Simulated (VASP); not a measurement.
# RaSi (Pm-3m) in VASP: a series of runs, part 2 of 2

VASP 6.6.1. Earlier steps stand in the parts before.

## Step 3: Single point, PBE

INCAR

```
PREC = Accurate
ENCUT = 500
EDIFF = 1E-6
ISMEAR = 0
SIGMA = 0.05
LREAL = False
LASPH = True
NELM = 120
ALGO = Normal
ISIF = 2
LWAVE = False
LCHARG = True
GGA = PE
LELF = True
LVHAR = True
NBANDS = 14
GGA_COMPAT = False
```

KPOINTS

```
Automatic mesh
0
Gamma
  8 8 8
  0.5 0.5 0.5
```

POSCAR

```
RaSi
1.0
    4.1224972519      0.0000000000      0.0000000000
    0.0000000000      4.1224972519      0.0000000000
    0.0000000000      0.0000000000      4.1224972519
Ra Si
1 1
Direct
    0.0000000000      0.0000000000      0.0000000000
    0.5000000000      0.5000000000      0.5000000000
```

Potentials or basis: VASP PAW PBE potentials, release 64 (Ra_sv, Si).

Started as:

```console
$ cat potpaw_PBE.64/Ra_sv/POTCAR potpaw_PBE.64/Si/POTCAR > POTCAR
$ mpirun -np 1 vasp_std > vasp.out
```

OUTCAR:

```text
PREC = Accurate
   ENCUT = 500
   EDIFF = 1E-6
   ISMEAR = 0
   LREAL = False
   LASPH = True
   NELM = 120
   ISIF = 2
   GGA = PE

 ion  position               nearest neighbor table
   1  0.000  0.000  0.000-
   2  0.500  0.500  0.500-

  LATTYP: Found a simple cubic cell.
 ALAT       =     4.1224972519

  Lattice vectors:

 A1 = (   4.1224972519,   0.0000000000,   0.0000000000)
 A2 = (   0.0000000000,   4.1224972519,   0.0000000000)
 A3 = (   0.0000000000,   0.0000000000,   4.1224972519)

Analysis of symmetry for initial positions (statically):
=====================================================================
 Subroutine PRICEL returns:
 Original cell was already a primitive cell.

 Routine SETGRP: Setting up the symmetry group for a
 simple cubic supercell.

 Subroutine GETGRP returns: Found 48 space group operations
 (whereof 48 operations were pure point group operations)
 out of a pool of 48 trial point group operations.

The static configuration has the point symmetry O_h .

Analysis of symmetry for dynamics (positions and initial velocities):
=====================================================================
 Subroutine PRICEL returns:
 Original cell was already a primitive cell.

 Routine SETGRP: Setting up the symmetry group for a
 simple cubic supercell.

 Subroutine GETGRP returns: Found 48 space group operations
 (whereof 48 operations were pure point group operations)
 out of a pool of 48 trial point group operations.

The dynamic configuration has the point symmetry O_h .

 Subroutine INISYM returns: Found 48 space group operations
 (whereof 48 operations are pure point group operations),
 and found     1 'primitive' translations

----------------------------------------------------------------------------------------

                                     Primitive cell

[... 112 lines left out ...]
   AEXX    =    0.0000 exact exchange contribution
   IVDW    =     0    specifies the selected vdW correction
   LEPSILON=     F    determine dielectric tensor
   LRPA    =     F    only Hartree local field effects (RPA)
 non-spin polarized calculation
 Gauss-broadening in eV      SIGMA  =   0.05
  energy-cutoff  :      500.00
  volume of cell :       70.06
 maximum number of plane-waves:      1800
 NGX is ok and might be reduce to    30
   NGX = 15   NGY = 15   NGZ = 15

 number of electron      13.9999996 magnetization

 Free energy of the ion-electron system (eV)
  ---------------------------------------------------
  ext. energy  EPLUGINS =         0.00000000
  ---------------------------------------------------
  free energy    TOTEN  =        -6.48930937 eV

  energy without entropy =       -6.48596500  energy(sigma->0) =       -6.48763718

 E-fermi :   4.2224     XC(G=0):  -9.0637

 val. band max:        4.2119372492   @ k =   0.4375   0.4375   0.1875
 cond. band min:       4.2456700014   @ k =   0.1875   0.1875   0.0625
 fundamental gap:      0.0337327523
 Fermi energy:         4.2223562578

 k-point     1 :       0.0625    0.0625    0.0625
  band No.  band energies     occupation
      1     -25.4362      2.00000
      2      -7.0149      2.00000
      3      -6.9739      2.00000
      4      -6.9739      2.00000
      5      -3.1138      2.00000
      6       4.7933      0.00000
      7       4.7933      0.00000
      8       4.8790      0.00000
      9       5.7887      0.00000
     10       5.7887      0.00000
     11       8.3830      0.00000
     12       9.8688      0.00000
     13       9.8688      0.00000
     14      10.5399      0.00000
[... 309 lines left out ...]
      1     -25.3337      2.00000
      2      -7.5211      2.00000
      3      -7.5089      2.00000
      4      -7.5089      2.00000
      5      -1.5864      2.00000
      6       2.1968      2.00000
      7       2.1968      2.00000
      8       2.4475      2.00000
      9       9.2013      0.00000
     10       9.7012      0.00000
     11       9.7012      0.00000
     12      12.2338      0.00000
     13      12.4565      0.00000
     14      12.4565      0.00000

------------------------ aborting loop because EDIFF is reached ----------------------------------------

  FORCE on cell =-STRESS in cart. coord.  units (eV):
  Direction    XX          YY          ZZ          XY          YZ          ZX
  --------------------------------------------------------------------------------------
  -------------------------------------------------------------------------------------
  Total       -0.0621342     -0.0621342     -0.0621342     -0.0000000      0.0000000     -0.0000000
  in kB       -1.4208889     -1.4208889     -1.4208889     -0.0000000      0.0000000     -0.0000000
  external PRESSURE =      -1.4208889 kB  Pullay stress =       0.0000000 kB

 VOLUME and BASIS-vectors are now :
 -----------------------------------------------------------------------------
  energy-cutoff  :      500.00
  volume of cell :       70.06
      direct lattice vectors                 reciprocal lattice vectors
     4.122497252  0.000000000  0.000000000     0.242571417  0.000000000  0.000000000
     0.000000000  4.122497252  0.000000000     0.000000000  0.242571417  0.000000000
     0.000000000  0.000000000  4.122497252     0.000000000  0.000000000  0.242571417

 POSITION                                       TOTAL-FORCE (eV/Angst)
 -----------------------------------------------------------------------------------
      0.00000      0.00000      0.00000         0.000000      0.000000      0.000000
      2.06125      2.06125      2.06125         0.000000      0.000000      0.000000
 -----------------------------------------------------------------------------------
    total drift:                                0.000000     -0.000000     -0.000000

  FREE ENERGIE OF THE ION-ELECTRON SYSTEM (eV)
  ---------------------------------------------------
  free  energy   TOTEN  =        -6.4893093663 eV

  energy  without entropy=       -6.4859649953  energy(sigma->0) =       -6.48763718
```

stdout:

```text
POSCAR found type information on POSCAR RaSi
 POSCAR found :  2 types and       2 ions
 scaLAPACK will be used
 LDA part: xc-table for (Slater+PW92), standard interpolation
 POSCAR, INCAR and KPOINTS ok, starting setup
 FFT: planning ... GRIDC
 FFT: planning ... GRID_SOFT
 FFT: planning ... GRID
 WAVECAR not read
 entering main loop
```

Run time: 34 s. Hardware: 1 thread of Intel Xeon 8259CL, shared host; peak memory 0.18 GiB.

Results:

| Item | Value |
| --- | --- |
| Free energy | -6.4893 eV |
| Pressure | -0.1 GPa |
| Band gap on the k mesh | zero (bands 7 and 8 overlap by 2.35 eV) |

Levels at points of the mesh, in eV from the Fermi level:
```csv
k point,band 3,band 4,band 5,band 6,band 7,band 8,band 9,band 10,band 11,band 12
"(0.06, 0.06, 0.06)",-11.20,-11.20,-7.34,0.57,0.57,0.66,1.57,1.57,4.16,5.65
```

Caveat: spin-orbit coupling is left out, which moves the levels of the heavy elements.

## Step 4: Single point, PBEsol

INCAR

```
SYSTEM = RaSi
PREC = Accurate ; ENCUT = 500
EDIFF = 1E-6 ; ISMEAR = 0
SIGMA = 0.05 ; LREAL = .False.
LASPH = .True. ; NELM = 120
ALGO = Normal ; ISIF = 2
LWAVE = .False. ; LCHARG = .False.
GGA = PS ; NBANDS = 14
GGA_COMPAT = .False.
```

KPOINTS

```
regular mesh
0
Gamma
  8 8 8
  0 0 0
```

POSCAR is that of step 3.

Started as:

```console
$ cat potpaw_PBE.64/Ra_sv/POTCAR potpaw_PBE.64/Si/POTCAR > POTCAR
$ mpirun -np 1 vasp_std > vasp.out
```

Wall time 38 s (1 thread of Intel Xeon 8259CL, shared host); peak memory 0.2 GiB.

It converged, with:

- Free energy: -7.1201 eV
- Pressure: -1.7 GPa
- Band gap on the k mesh: zero (bands 7 and 8 overlap by 2.97 eV)

Levels at points of the mesh, in eV from the Fermi level:
| k point | band 4 | band 5 | band 6 | band 7 | band 8 | band 9 | band 10 | band 11 |
| --- | --- | --- | --- | --- | --- | --- | --- | --- |
| (0.00, 0.00, 0.00) | -11.22 | -7.56 | 0.65 | 0.65 | 1.18 | 1.18 | 1.18 | 3.47 |
| (0.50, 0.00, 0.00) | -11.11 | -5.93 | -2.89 | 0.32 | 0.32 | 1.78 | 3.78 | 5.95 |
| (0.50, 0.50, 0.00) | -11.01 | -6.53 | -0.55 | -0.55 | 0.81 | 1.38 | 3.42 | 3.42 |
| (0.50, 0.50, 0.50) | -11.81 | -5.72 | -2.21 | -2.21 | -2.21 | 5.69 | 5.69 | 5.69 |

Caveat: the PAW data sets were made with another functional, which shifts forces and pressure a little; spin-orbit coupling is left out, which moves the levels of the heavy elements.

## Step 5: Single point, LDA

INCAR

```
SYSTEM = RaSi
PREC = Accurate
ENCUT = 500
EDIFF = 1E-6
ISMEAR = 0
SIGMA = 0.05
LREAL = .FALSE.
LASPH = .TRUE.
NELM = 120
ALGO = Normal
ISIF = 2
LWAVE = .FALSE.
LCHARG = .FALSE.
GGA = CA
NBANDS = 14
GGA_COMPAT = .FALSE.
```

KPOINTS

```
regular mesh
0
G
  8 8 8
  0 0 0
```

POSCAR is that of step 4.

Potentials or basis: VASP PAW LDA potentials, release 64 (Ra_sv, Si).

Started as:

```console
$ cat potpaw_LDA.64/Ra_sv/POTCAR potpaw_LDA.64/Si/POTCAR > POTCAR
$ mpirun -np 1 vasp_std > vasp.out
```

Run time: 46 s. Hardware: 1 thread of Intel Xeon 8259CL, shared host; peak memory 0.18 GiB.

The run converged. Its results:

```
Free energy            : -7.4519 eV
Pressure               : -2.6 GPa
Band gap on the k mesh : zero (bands 7 and 8 overlap by 2.93 eV)
```

Levels at points of the mesh, in eV from the Fermi level:
| k point | band 3 | band 4 | band 5 | band 6 | band 7 | band 8 | band 9 | band 10 | band 11 | band 12 |
| --- | --- | --- | --- | --- | --- | --- | --- | --- | --- | --- |
| (0.00, 0.00, 0.00) | -11.25 | -11.25 | -7.56 | 0.61 | 0.61 | 1.17 | 1.17 | 1.17 | 3.39 | 5.75 |
| (0.50, 0.00, 0.00) | -11.14 | -11.14 | -5.94 | -2.88 | 0.31 | 0.31 | 1.71 | 3.80 | 5.92 | 6.32 |
| (0.50, 0.50, 0.00) | -12.01 | -11.04 | -6.54 | -0.53 | -0.53 | 0.77 | 1.36 | 3.39 | 3.39 | 3.45 |
| (0.50, 0.50, 0.50) | -11.84 | -11.84 | -5.74 | -2.20 | -2.20 | -2.20 | 5.70 | 5.70 | 5.70 | 8.32 |

Caveat: spin-orbit coupling is left out, which moves the levels of the heavy elements.

## Step 6: The runs side by side

| level | potentials or basis | k mesh | gap on the mesh (eV) | pressure (GPa) |
| --- | --- | --- | --- | --- |
| PBE | VASP PAW PBE potentials, release 64 (Ra_sv, Si) | 8 × 8 × 8 | none | 0.0 |
| PBE | VASP PAW PBE potentials, release 64 (Ra_sv, Si) | 8 × 8 × 8, shifted | none | -0.1 |
| PBEsol | VASP PAW PBE potentials, release 64 (Ra_sv, Si) | 8 × 8 × 8 | none | -1.7 |
| LDA | VASP PAW LDA potentials, release 64 (Ra_sv, Si) | 8 × 8 × 8 | none | -2.6 |

Alike in all rows: task single point; no spin polarisation; cell as given; cutoff (eV) 500; smearing gaussian 0.05 eV.

Caveats: spin-orbit coupling is left out, which moves the levels of the heavy elements; the PAW data sets were made with another functional, which shifts forces and pressure a little (at least some runs).

Absolute energies hang on the potentials; compare differences alone.

The gap in the log of VASP goes by the Fermi energy; the results here count the filled bands.